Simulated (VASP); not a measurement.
# Sb in VASP: further runs, part 2 of 2

VASP 6.6.1. Earlier steps stand in the parts before.

### Step 4. Electric field gradients, LDA (equal xy, yz and zx shear strains of +1 %)

File INCAR:

```
ALGO = Normal
EDIFF = 1E-8
ENCUT = 520
ISIF = 2
ISMEAR = -1
LASPH = True
LCHARG = False
LEFG = True
LREAL = False
LWAVE = False
NBANDS = 12
NELM = 100
PREC = Accurate
SIGMA = 0.03
```

File KPOINTS:

```
k-points
0
Gamma
  12 12 12
```

File POSCAR:

```
Sb
1.0
    2.1755285804      1.2711226823      3.7609612501
   -2.1256720836      1.2496166789      3.7394552467
    0.0063035032     -2.4645793611      3.7315835032
Sb
2
Direct
    0.2336400000      0.2336400000      0.2336400000
    0.7663600000      0.7663600000      0.7663600000
```

Potentials or basis: VASP PAW LDA potentials, release 64 (Sb).

Command:

```sh
$ cat potpaw_LDA.64/Sb/POTCAR > POTCAR
$ mpirun -np 1 vasp_std > vasp.out
```

OUTCAR:

```text
EDIFF = 1E-8
   ENCUT = 520
   ISIF = 2
   ISMEAR = -1
   LASPH = True
   LREAL = False
   NELM = 100
   PREC = Accurate

 ion  position               nearest neighbor table
   1  0.234  0.234  0.234-   2 2.90   2 2.90   2 2.92   2 3.33   2 3.34   2 3.36
   2  0.766  0.766  0.766-   1 2.90   1 2.90   1 2.92   1 3.33   1 3.34   1 3.36

  LATTYP: Found a triclinic cell.
 ALAT       =     4.2825966528
 B/A-ratio  =     1.0043692043
 C/A-ratio  =     1.0442294875
 COS(alpha) =     0.0028260665
 COS(beta)  =     0.4771343158
 COS(gamma) =     0.4934652004

  Lattice vectors:

 A1 = (   2.1319755868,  -3.7141960400,  -0.0078717435)
 A2 = (   4.3012006640,   0.0215060034,   0.0215060034)
 A3 = (   0.0063035032,  -2.4645793611,   3.7315835032)

Analysis of symmetry for initial positions (statically):
=====================================================================
 Subroutine PRICEL returns:
 Original cell was already a primitive cell.

[... 551 lines left out ...]
  volume of cell :       59.98
      direct lattice vectors                 reciprocal lattice vectors
     2.175528580  1.271122682  3.760961250     0.231393981  0.132636998  0.087211184
    -2.125672084  1.249616679  3.739455247    -0.233615598  0.134950479  0.089524665
     0.006303503 -2.464579361  3.731583503     0.000892725 -0.268916369  0.090371457

 POSITION                                       TOTAL-FORCE (eV/Angst)
 -----------------------------------------------------------------------------------
      0.01312      0.01312      2.62424        -0.031909     -0.048189      0.139613
      0.04304      0.04304      8.60776         0.031909      0.048189     -0.139613
 -----------------------------------------------------------------------------------
    total drift:                                0.000000      0.000000      0.000000

  FREE ENERGIE OF THE ION-ELECTRON SYSTEM (eV)
  ---------------------------------------------------
  free  energy   TOTEN  =        -9.6184300780 eV

  energy  without entropy=       -9.6180816283  energy(sigma->0) =       -9.61825585

 Electric field gradients (V/A^2)
---------------------------------------------------------------------
 ion       V_xx      V_yy      V_zz      V_xy      V_xz      V_yz
---------------------------------------------------------------------
   1      18.539    24.405   -42.944     2.002     4.412     7.310
   2      18.539    24.405   -42.944     2.002     4.412     7.310
---------------------------------------------------------------------

 Electric field gradients after diagonalization (V/A^2)
 (convention: |V_zz| > |V_xx| > |V_yy|)
----------------------------------------------------------------------
 ion       V_xx      V_yy      V_zz     asymmetry (V_yy - V_xx)/ V_zz
----------------------------------------------------------------------
   1      26.026    17.981   -44.007       0.183
   2      26.026    17.981   -44.007       0.183
----------------------------------------------------------------------

           NMR quadrupolar parameters

 Cq : quadrupolar parameter    Cq=e*Q*V_zz/h
 eta: asymmetry parameters     (V_yy - V_xx)/ V_zz
 Q  : nuclear electric quadrupole moment in mb (millibarn)
----------------------------------------------------------------------
 ion       Cq(MHz)       eta       Q (mb)
----------------------------------------------------------------------
   1      -0.106       0.183       1.000
   2      -0.106       0.183       1.000
----------------------------------------------------------------------
```

OSZICAR:

```text
N       E                     dE             d eps       ncg     rms          rms(c)
DAV:   1     0.364030507294E+02    0.36403E+02   -0.35242E+03 20832   0.655E+02
DAV:   2    -0.753059727204E+01   -0.43934E+02   -0.42492E+02 27968   0.110E+02
DAV:   3    -0.962626547205E+01   -0.20957E+01   -0.20789E+01 25576   0.267E+01
DAV:   4    -0.964524201694E+01   -0.18977E-01   -0.18974E-01 24096   0.306E+00
DAV:   5    -0.964548085504E+01   -0.23884E-03   -0.23884E-03 25512   0.378E-01    0.318E+00
DAV:   6    -0.962804217698E+01    0.17439E-01   -0.42267E-03 24296   0.322E-01    0.189E+00
DAV:   7    -0.961841923504E+01    0.96229E-02   -0.89272E-03 23788   0.463E-01    0.556E-02
DAV:   8    -0.961842579955E+01   -0.65645E-05   -0.28729E-04 24300   0.110E-01    0.197E-02
DAV:   9    -0.961843034740E+01   -0.45478E-05   -0.19353E-05 25488   0.251E-02    0.757E-03
DAV:  10    -0.961843002648E+01    0.32092E-06   -0.18708E-06 24464   0.722E-03    0.114E-03
DAV:  11    -0.961843007880E+01   -0.52321E-07   -0.16302E-07 24780   0.247E-03    0.451E-04
DAV:  12    -0.961843007797E+01    0.83469E-09   -0.13757E-08 17028   0.591E-04
   1 F= -.96184301E+01 E0= -.96182559E+01  d E =-.348450E-03
```

Run time: 8 min. Hardware: 1 thread of AMD EPYC 7R13, shared host; peak memory 0.6 GiB.

What came out:

```yaml
Free_energy: -9.6184 eV
Pressure: -0.6 GPa
Largest_force: 0.151 eV/Å
Band_gap_on_the_k_mesh: zero (bands 5 and 6 overlap by 0.39 eV)
Largest_electric_field_gradient_by_atom: Sb -44.0 V/Å²
```

Forces on the atoms (eV/Å):
```
Sb  -0.032 -0.048  0.140
Sb   0.032  0.048 -0.140
```

Levels at points of the mesh, in eV from the Fermi level:
```
           k point  band 1  band 2  band 3  band 4  band 5  band 6  band 7  band 8  band 9  band 10
(0.00, 0.00, 0.00)  -12.77   -4.83   -2.04   -1.87   -1.69    2.08    2.64    2.78    5.04     5.14
(0.50, 0.00, 0.00)  -10.42   -9.71   -1.86   -1.71   -0.24   -0.15    0.28    0.57    7.46     8.04
(0.00, 0.50, 0.00)  -10.37   -9.66   -1.96   -1.79   -0.29   -0.29    0.18    0.48    7.61     8.25
(0.50, 0.50, 0.00)  -10.45   -7.97   -5.43   -3.71   -3.67    1.54    4.97    5.53    6.84     8.60
(0.00, 0.00, 0.50)  -10.40   -9.64   -1.93   -1.84   -0.24   -0.23    0.14    0.51    7.63     8.28
(0.50, 0.00, 0.50)  -10.37   -8.04   -5.44   -3.75   -3.66    1.52    4.92    5.52    6.94     8.58
(0.00, 0.50, 0.50)  -10.36   -8.08   -5.46   -3.81   -3.59    1.54    4.92    5.56    7.02     8.63
(0.50, 0.50, 0.50)  -11.22   -9.00   -1.32   -1.26   -0.52    0.12    0.17    1.15    6.98     8.45
```

Electric field gradients, principal values (V/Å²):
| atom | least | middle | greatest (by size) |
| --- | --- | --- | --- |
| 1 Sb | 17.981 | 26.026 | -44.007 |
| 2 Sb | 17.981 | 26.026 | -44.007 |

Caveat: the cell differs from its parent crystal (equal xy, yz and zx shear strains of +1 %); without QUAD_EFG the Cq values of the log hold for a quadrupole moment of 1 mb, not for the nuclei; spin-orbit coupling is left out, which moves the levels of the heavy elements.

### Step 5. The runs side by side

```tsv
potentials or basis	cell	cutoff (eV)	gap on the mesh (eV)	pressure (GPa)	largest force (eV/Å)
VASP PAW LDA potentials, release 64 (Sb_d_GW)	a = 4.430 Å, angles 58.1°, 2 atoms	400	none	0.0	0.21
VASP PAW LDA potentials, release 64 (Sb_d_GW)	a = 4.493 Å, angles 57.2°, 2 atoms	400	none	-1.1	0.08
VASP PAW LDA potentials, release 64 (Sb)	a = 4.527, b = 4.479, c = 4.472 Å, angles 57.2, 57.4, 57.1°, 2 atoms	520	none	-0.6	0.15
```

Alike in all rows: task electric field gradients; level LDA; no spin polarisation; k mesh 12 × 12 × 12; smearing fermi-dirac 0.03 eV.

Caveats: spin-orbit coupling is left out, which moves the levels of the heavy elements.

Absolute energies hang on the potentials; compare differences alone.
